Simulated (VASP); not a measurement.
# TeW (F-43m) in VASP: notebook

TeW is run at these levels: PBEsol; tasks: single point.

All numbers are computed with VASP 6.6.1; they aren't measurements. Logs are shortened: lines on timing, memory, paths and dates and some standing lists are left out, and cuts for length are marked.

## Step 1: The cell of the first run

It takes space group F-43m (No. 216, cubic). The conventional cell has a = 6.128 Å, b = 6.128 Å, c = 6.128 Å, α = 90.00°, β = 90.00°, γ = 90.00°. W (site symmetry -43m) has 4 Te at 2.65 Å within 3.5 Å. Te (site symmetry -43m) has 4 W at 2.65 Å within 3.5 Å.

## Step 2: Single point, PBEsol

Input file INCAR:

```
SYSTEM = TeW
PREC     = Accurate       ! precision mode
ENCUT    = 500            ! plane-wave cutoff, eV
EDIFF    = 1E-6           ! SCF threshold, eV
ISMEAR   = 0              ! smearing method
SIGMA    = 0.1            ! smearing width, eV
LREAL    = .False.        ! projectors in reciprocal space
LASPH    = .True.         ! aspherical terms in the spheres
NELM     = 120            ! most SCF steps
ALGO     = Normal         ! electronic algorithm
ISIF     = 2              ! what is computed and relaxed
LWAVE    = .False.        ! write WAVECAR
LCHARG   = .False.        ! write CHGCAR
GGA      = PS             ! functional
NBANDS   = 17             ! bands
GGA_COMPAT= .False.
```

Input file KPOINTS:

```
regular mesh
0
Gamma
  12 12 12
  0 0 0
```

Input file POSCAR:

```
TeW
1.0
    0.0000000000      3.0639728675      3.0639728675
    3.0639728675      0.0000000000      3.0639728675
    3.0639728675      3.0639728675      0.0000000000
W Te
1 1
Direct
    0.0000000000      0.0000000000      0.0000000000
    0.2500000000      0.2500000000      0.2500000000
```

Potentials or basis: VASP PAW PBE potentials, release 64 (W_sv, Te).

Run with:

```
$ cat potpaw_PBE.64/W_sv/POTCAR potpaw_PBE.64/Te/POTCAR > POTCAR
$ mpirun -np 1 vasp_std > vasp.out
```

OUTCAR:

```text
SYSTEM = TeW
   PREC = Accurate
   ENCUT = 500
   EDIFF = 1E-6
   ISMEAR = 0
   LREAL = .False.
   LASPH = .True.
   NELM = 120
   ISIF = 2
   GGA = PS

 ion  position               nearest neighbor table
   1  0.000  0.000  0.000-   2 2.65   2 2.65   2 2.65   2 2.65
   2  0.250  0.250  0.250-   1 2.65   1 2.65   1 2.65   1 2.65

  LATTYP: Found a face centered cubic cell.
 ALAT       =     6.1279457350

  Lattice vectors:

 A1 = (   0.0000000000,   3.0639728675,   3.0639728675)
 A2 = (   3.0639728675,   0.0000000000,   3.0639728675)
 A3 = (   3.0639728675,   3.0639728675,   0.0000000000)

Analysis of symmetry for initial positions (statically):
=====================================================================
 Subroutine PRICEL returns:
 Original cell was already a primitive cell.

 Routine SETGRP: Setting up the symmetry group for a
 face centered cubic supercell.

 Subroutine GETGRP returns: Found 24 space group operations
 (whereof 24 operations were pure point group operations)
 out of a pool of 48 trial point group operations.

The static configuration has the point symmetry T_d .

Analysis of symmetry for dynamics (positions and initial velocities):
=====================================================================
 Subroutine PRICEL returns:
 Original cell was already a primitive cell.

 Routine SETGRP: Setting up the symmetry group for a
 face centered cubic supercell.

 Subroutine GETGRP returns: Found 24 space group operations
 (whereof 24 operations were pure point group operations)
 out of a pool of 48 trial point group operations.

The dynamic configuration has the point symmetry T_d .

 Subroutine INISYM returns: Found 24 space group operations
 (whereof 24 operations are pure point group operations),
 and found     1 'primitive' translations

----------------------------------------------------------------------------------------

                                     Primitive cell

  volume of cell :      57.5287

  direct lattice vectors                    reciprocal lattice vectors
     0.000000000  3.063972867  3.063972867    -0.163186824  0.163186824  0.163186824
     3.063972867  0.000000000  3.063972867     0.163186824 -0.163186824  0.163186824
     3.063972867  3.063972867  0.000000000     0.163186824  0.163186824 -0.163186824

  length of vectors
     4.333111984  4.333111984  4.333111984     0.282647870  0.282647870  0.282647870

  position of ions in fractional coordinates (direct lattice)
     0.000000000  0.000000000  0.000000000
     0.250000000  0.250000000  0.250000000

  ion indices of the primitive-cell ions
   primitive index   ion index
                 1           1
                 2           2

----------------------------------------------------------------------------------------

 KPOINTS: regular mesh

Automatic generation of k-mesh.
 Grid dimensions read from file:
 generate k-points for:   12   12   12

 Generating k-lattice:

  Cartesian coordinates                     Fractional coordinates (reciprocal lattice)
    -0.013598902  0.013598902  0.013598902     0.083333333  0.000000000  0.000000000
     0.013598902 -0.013598902  0.013598902     0.000000000  0.083333333  0.000000000
     0.013598902  0.013598902 -0.013598902     0.000000000  0.000000000  0.083333333

  Length of vectors
     0.023553989  0.023553989  0.023553989

  Shift w.r.t. Gamma in fractional coordinates (k-lattice)
     0.000000000  0.000000000  0.000000000

 Subroutine IBZKPT returns following result:
 ===========================================

 Found     72 irreducible k-points:

 Following reciprocal coordinates:
            Coordinates               Weight
  0.000000  0.000000  0.000000      1.000000
  0.083333  0.000000  0.000000      8.000000
  0.166667  0.000000  0.000000      8.000000
  0.250000  0.000000  0.000000      8.000000
  0.333333  0.000000  0.000000      8.000000
  0.416667  0.000000  0.000000      8.000000
[... 16 lines left out ...]
  0.500000  0.166667  0.000000     24.000000
 -0.416667  0.166667  0.000000     24.000000
 [... further k-points ...]
   k-points           NKPTS =     72   k-points in BZ     NKDIM =     72   number of bands    NBANDS=     17
   number of dos      NEDOS =    301   number of ions     NIONS =      2
   total plane-waves  NPLWV =  32768
   dimension x,y,z NGX =    32 NGY =   32 NGZ =   32
   dimension x,y,z NGXF=    64 NGYF=   64 NGZF=   64
   ions per type =               1   1
   NGX,Y,Z   is equivalent  to a cutoff of  12.28, 12.28, 12.28 a.u.
   NGXF,Y,Z  is equivalent  to a cutoff of  24.55, 24.55, 24.55 a.u.
 SYSTEM =  TeW
   PREC   = accura    normal or accurate (medium, high low for compatibility)
   ISTART =      0    job   : 0-new  1-cont  2-samecut
   ICHARG =      2    charge: 1-file 2-atom 10-const
   ISPIN  =      1    spin polarized calculation?
   LNONCOLLINEAR =      F non collinear calculations
   LSORBIT =      F    spin-orbit coupling
   LASPH  =      T    aspherical Exc in radial PAW
   ENCUT  =  500.0 eV  36.75 Ry    6.06 a.u.   7.90  7.90  7.90*2*pi/ulx,y,z
   NELM   =    120;   NELMIN=  2; NELMDL= -5     # of ELM steps
   EDIFF  = 0.1E-05   stopping-criterion for ELM
   LREAL  =      F    real-space projection
[... 7 lines left out ...]
   TEBEG  =    0.0;   TEEND  =   0.0 temperature during run
   PSTRESS=    0.0 pullay stress
   NELECT =      20.0000    total number of electrons
   NUPDOWN=      -1.0000    fix difference up-down
   EMIN   =  10.00;   EMAX   =-10.00  energy-range for DOS
   EFERMI =   0.00;   METHOD = LEGACY
   ISMEAR =     0;   SIGMA  =   0.10  broadening in eV -4-tet -1-fermi 0-gaus
   EFERMI_NEDOS =   21; number of points for ismear=-14 and -15
   IALGO  =     38    algorithm
   IMIX   =      4    mixing-type and parameters
     AMIX     =   0.40;   BMIX     =  1.00
     AMIX_MAG =   1.60;   BMIX_MAG =  1.00
  volume/ion in A,a.u.               =      28.76       194.11
  Fermi-wavevector in a.u.,A,eV,Ry     =   1.151127  2.175315 18.028991  1.325093
  Thomas-Fermi vector in A             =   2.287787
   LORBIT       =      0    0 simple, 1 ext, 2 COOP (PROOUT), +10 PAW based schemes
   GGA     = PS    functional components
   LHFCALC =     F    Hartree Fock is set to
   AEXX    =    0.0000 exact exchange contribution
   IVDW    =     0    specifies the selected vdW correction
   LEPSILON=     F    determine dielectric tensor
   LRPA    =     F    only Hartree local field effects (RPA)
 non-spin polarized calculation
 Gauss-broadening in eV      SIGMA  =   0.10
  energy-cutoff  :      500.00
  volume of cell :       57.53
 maximum number of plane-waves:      1477
   NGX = 15   NGY = 15   NGZ = 15

 number of electron      20.0000001 magnetization

 Free energy of the ion-electron system (eV)
  ---------------------------------------------------
  ext. energy  EPLUGINS =         0.00000000
  ---------------------------------------------------
  free energy    TOTEN  =       -14.16882150 eV

  energy without entropy =      -14.14571960  energy(sigma->0) =      -14.15727055

 E-fermi :   6.0148     XC(G=0):  -9.9833

 val. band max:        5.9860251149   @ k =   0.2500   0.2500   0.0000
 cond. band min:       6.0156623525   @ k =   0.4167   0.2500   0.0833
 fundamental gap:      0.0296372375
 Fermi energy:         6.0147734174

 k-point     1 :       0.0000    0.0000    0.0000
  band No.  band energies     occupation
      1     -67.7570      2.00000
      2     -32.0051      2.00000
      3     -32.0051      2.00000
      4     -32.0051      2.00000
      5      -6.7991      2.00000
      6       2.0515      2.00000
[... 9 lines left out ...]
     16      11.9100      0.00000
     17      11.9100      0.00000

 k-point     2 :       0.0833    0.0000    0.0000
  band No.  band energies     occupation
      1     -67.7570      2.00000
      2     -32.0064      2.00000
      3     -32.0053      2.00000
      4     -32.0053      2.00000
      5      -6.7501      2.00000
      6       1.9205      2.00000
[... 9 lines left out ...]
     16      12.0271      0.00000
     17      12.0271      0.00000

 k-point     3 :       0.1667    0.0000    0.0000
  band No.  band energies     occupation
      1     -67.7569      2.00000
      2     -32.0098      2.00000
      3     -32.0058      2.00000
      4     -32.0058      2.00000
      5      -6.6120      2.00000
      6       1.6040      2.00000
[... 9 lines left out ...]
     16      12.3695      0.00000
     17      12.3695      0.00000

 k-point     4 :       0.2500    0.0000    0.0000
  band No.  band energies     occupation
      1     -67.7568      2.00000
      2     -32.0145      2.00000
      3     -32.0066      2.00000
      4     -32.0066      2.00000
      5      -6.4130      2.00000
      6       1.2387      2.00000
[... 9 lines left out ...]
     16      12.8492      0.00000
     17      12.8492      0.00000

 k-point     5 :       0.3333    0.0000    0.0000
  band No.  band energies     occupation
      1     -67.7567      2.00000
      2     -32.0191      2.00000
      3     -32.0073      2.00000
      4     -32.0073      2.00000
      5      -6.2000      2.00000
      6       0.9237      2.00000
[... 9 lines left out ...]
     16      13.3134      0.00000
     17      13.3134      0.00000

 k-point     6 :       0.4167    0.0000    0.0000
  band No.  band energies     occupation
      1     -67.7567      2.00000
      2     -32.0226      2.00000
      3     -32.0079      2.00000
      4     -32.0079      2.00000
      5      -6.0337      2.00000
      6       0.7151      2.00000
[... 9 lines left out ...]
     16      13.6285      0.00000
     17      13.6285      0.00000
[... 281 lines left out ...]
 k-point    21 :       0.3333    0.1667    0.0000
  band No.  band energies     occupation
      1     -67.7567      2.00000
      2     -32.0169      2.00000
      3     -32.0084      2.00000
      4     -32.0084      2.00000
      5      -6.2064      2.00000
      6       0.9866      2.00000
[... 9 lines left out ...]
     16      13.0420      0.00000
     17      13.7464      0.00000

 k-point    22 :       0.4167    0.1667    0.0000
  band No.  band energies     occupation
      1     -67.7567      2.00000
      2     -32.0204      2.00000
      3     -32.0095      2.00000
      4     -32.0089      2.00000
      5      -6.0225      2.00000
      6       0.8346      2.00000
[... 9 lines left out ...]
     16      13.3196      0.00000
     17      13.9559      0.00000

 k-point    23 :       0.5000    0.1667    0.0000
  band No.  band energies     occupation
      1     -67.7566      2.00000
      2     -32.0226      2.00000
      3     -32.0104      2.00000
      4     -32.0090      2.00000
      5      -5.9019      2.00000
      6       0.7812      2.00000
[... 9 lines left out ...]
     16      13.9789      0.00000
     17      14.1638      0.00000

 k-point    24 :      -0.4167    0.1667    0.0000
  band No.  band energies     occupation
      1     -67.7566      2.00000
      2     -32.0228      2.00000
      3     -32.0109      2.00000
      4     -32.0087      2.00000
      5      -5.8858      2.00000
      6       0.8106      2.00000
[... 9 lines left out ...]
     16      13.8526      0.00000
     17      14.7092      0.00000

 [... further k-points ...]

------------------------ aborting loop because EDIFF is reached ----------------------------------------

  FORCE on cell =-STRESS in cart. coord.  units (eV):
  Direction    XX          YY          ZZ          XY          YZ          ZX
  --------------------------------------------------------------------------------------
  -------------------------------------------------------------------------------------
  Total       -1.6678507     -1.6678507     -1.6678507      0.0000000      0.0000000     -0.0000000
  in kB      -46.4497107    -46.4497107    -46.4497107      0.0000000      0.0000000     -0.0000000
  external PRESSURE =     -46.4497107 kB  Pullay stress =       0.0000000 kB

 VOLUME and BASIS-vectors are now :
 -----------------------------------------------------------------------------
  energy-cutoff  :      500.00
  volume of cell :       57.53
      direct lattice vectors                 reciprocal lattice vectors
     0.000000000  3.063972867  3.063972867    -0.163186824  0.163186824  0.163186824
     3.063972867  0.000000000  3.063972867     0.163186824 -0.163186824  0.163186824
     3.063972867  3.063972867  0.000000000     0.163186824  0.163186824 -0.163186824

 POSITION                                       TOTAL-FORCE (eV/Angst)
 -----------------------------------------------------------------------------------
      0.00000      0.00000      0.00000         0.000000      0.000000      0.000000
      1.53199      1.53199      1.53199        -0.000000     -0.000000     -0.000000
 -----------------------------------------------------------------------------------
    total drift:                               -0.000000     -0.000000     -0.000000

  FREE ENERGIE OF THE ION-ELECTRON SYSTEM (eV)
  ---------------------------------------------------
  free  energy   TOTEN  =       -14.1688215041 eV

  energy  without entropy=      -14.1457196049  energy(sigma->0) =      -14.15727055
```

It took 35 s on 1 thread of Intel Xeon 8481C, shared host; peak memory 0.22 GiB.

Results:

```yaml
Free_energy: -14.1688 eV
Pressure: -4.6 GPa
Band_gap_on_the_k_mesh: zero (bands 10 and 11 overlap by 0.25 eV)
```

Levels at points of the mesh, in eV from the Fermi level:
```
           k point  band 6  band 7  band 8  band 9  band 10  band 11  band 12  band 13  band 14  band 15
(0.00, 0.00, 0.00)   -3.96   -3.96   -3.96   -0.29    -0.29     1.40     4.50     4.50     4.50     5.90
(0.50, 0.00, 0.00)   -5.37   -3.67   -3.67   -0.20    -0.06    -0.06     2.21     2.21     3.19     7.72
(0.50, 0.50, 0.00)   -5.71   -3.19   -3.19   -1.20    -0.52     0.27     0.72     0.72     5.63     5.92
```

Caveat: the cell stands under tension; the PAW data sets were made with another functional, which shifts forces and pressure a little; spin-orbit coupling is left out, which moves the levels of the heavy elements.

## Step 3: Single point, PBEsol

This run uses another cell than the first one, of 30.42 Å³/atom.

Input file INCAR:

```
PREC = Accurate
ENCUT = 500
EDIFF = 1E-6
ISMEAR = 0
SIGMA = 0.1
LREAL = F
LASPH = T
NELM = 120
ALGO = Normal
ISIF = 2
LWAVE = F
LCHARG = F
GGA = PS
NBANDS = 17
GGA_COMPAT = F
```

Input file KPOINTS:

```
regular mesh
0
Gamma
  12 12 12
```

Input file POSCAR:

```
TeW
1.0
    0.0000000000      3.1217972745      3.1217972745
    3.1217972745      0.0000000000      3.1217972745
    3.1217972745      3.1217972745      0.0000000000
W Te
1 1
Direct
    0.0000000000      0.0000000000      0.0000000000
    0.2500000000      0.2500000000      0.2500000000
```

Potentials or basis: VASP PAW PBE potentials, release 64 (W_sv, Te).

Run with:

```
$ cat potpaw_PBE.64/W_sv/POTCAR potpaw_PBE.64/Te/POTCAR > POTCAR
$ mpirun -np 1 vasp_std > vasp.out
```

Run time: 38 s. Hardware: 1 thread of Intel Xeon (Emerald Rapids), shared host; peak memory 0.22 GiB.

It converged, with:

```yaml
Free_energy: -14.0287 eV
Pressure: -8.7 GPa
Band_gap_on_the_k_mesh: zero (bands 10 and 11 overlap by 0.21 eV)
```

Levels at points of the mesh, in eV from the Fermi level:
| k point | band 8 | band 9 | band 10 | band 11 | band 12 | band 13 |
| --- | --- | --- | --- | --- | --- | --- |
| (0.00, 0.00, 0.00) | -3.81 | -0.26 | -0.26 | 1.13 | 4.17 | 4.17 |
| (0.50, 0.00, 0.00) | -3.55 | -0.19 | -0.06 | -0.06 | 2.06 | 2.06 |
| (0.50, 0.50, 0.00) | -3.14 | -1.06 | -0.52 | 0.25 | 0.68 | 0.68 |

Caveat: the cell stands under tension; the PAW data sets were made with another functional, which shifts forces and pressure a little; spin-orbit coupling is left out, which moves the levels of the heavy elements.

## Step 4: Single point, PBEsol

This run uses another cell than the first one, of 23.79 Å³/atom.

Input file INCAR:

```
  PREC = Accurate
  ENCUT = 500
  EDIFF = 1E-6
  ISMEAR = 0
  SIGMA = 0.1
  LREAL = F
  LASPH = T
  NELM = 120
  ALGO = Normal
  ISIF = 2
  LWAVE = F
  LCHARG = T
  GGA = PS
  LELF = T
  LVHAR = T
  NBANDS = 17
  GGA_COMPAT = F
```

KPOINTS is that of step 3.

Input file POSCAR:

```
TeW
1.0
    0.0000000000      2.8758967221      2.8758967221
    2.8758967221      0.0000000000      2.8758967221
    2.8758967221      2.8758967221      0.0000000000
W Te
1 1
Direct
    0.0000000000      0.0000000000      0.0000000000
    0.2500000000      0.2500000000      0.2500000000
```

Run with:

```
$ cat potpaw_PBE.64/W_sv/POTCAR potpaw_PBE.64/Te/POTCAR > POTCAR
$ mpirun -np 1 vasp_std > vasp.out
```

Run time: 60 s. Hardware: 1 thread of Intel Xeon 8481C, shared host; peak memory 0.21 GiB.

The run converged. Its results:

```
Free energy            : -13.8071 eV
Pressure               : 20.3 GPa
Band gap on the k mesh : zero (bands 10 and 11 overlap by 0.23 eV)
```

Levels at points of the mesh, in eV from the Fermi level:
| k point | band 6 | band 7 | band 8 | band 9 | band 10 | band 11 | band 12 | band 13 | band 14 | band 15 |
| --- | --- | --- | --- | --- | --- | --- | --- | --- | --- | --- |
| (0.00, 0.00, 0.00) | -4.50 | -4.50 | -4.50 | -0.40 | -0.40 | 2.33 | 5.51 | 5.51 | 5.51 | 7.17 |
| (0.50, 0.00, 0.00) | -5.98 | -4.11 | -4.11 | -0.20 | -0.08 | -0.08 | 2.79 | 2.79 | 3.84 | 9.11 |
| (0.50, 0.50, 0.00) | -6.50 | -3.29 | -3.29 | -1.71 | -0.44 | 0.28 | 0.85 | 0.85 | 6.99 | 7.24 |

Caveat: the cell stands under pressure; the PAW data sets were made with another functional, which shifts forces and pressure a little; spin-orbit coupling is left out, which moves the levels of the heavy elements.

## Step 5: Overview

```tsv
cell	gap on the mesh (eV)	pressure (GPa)
a = 4.333 Å, angles 60.0°, 2 atoms	none	-4.6
a = 4.415 Å, angles 60.0°, 2 atoms	none	-8.7
a = 4.067 Å, angles 60.0°, 2 atoms	none	20.3
```

Alike in all rows: task single point; level PBEsol; potentials or basis VASP PAW PBE potentials, release 64 (W_sv, Te); no spin polarisation; k mesh 12 × 12 × 12; cutoff (eV) 500; smearing gaussian 0.1 eV.

Caveats: the PAW data sets were made with another functional, which shifts forces and pressure a little; spin-orbit coupling is left out, which moves the levels of the heavy elements; the cell stands under tension (at least some runs); the cell stands under pressure (at least some runs).

Total energies depend on the potentials used, so only differences within one code and one set of settings carry meaning.

The gap in the log of VASP goes by the Fermi energy; the results here count the filled bands.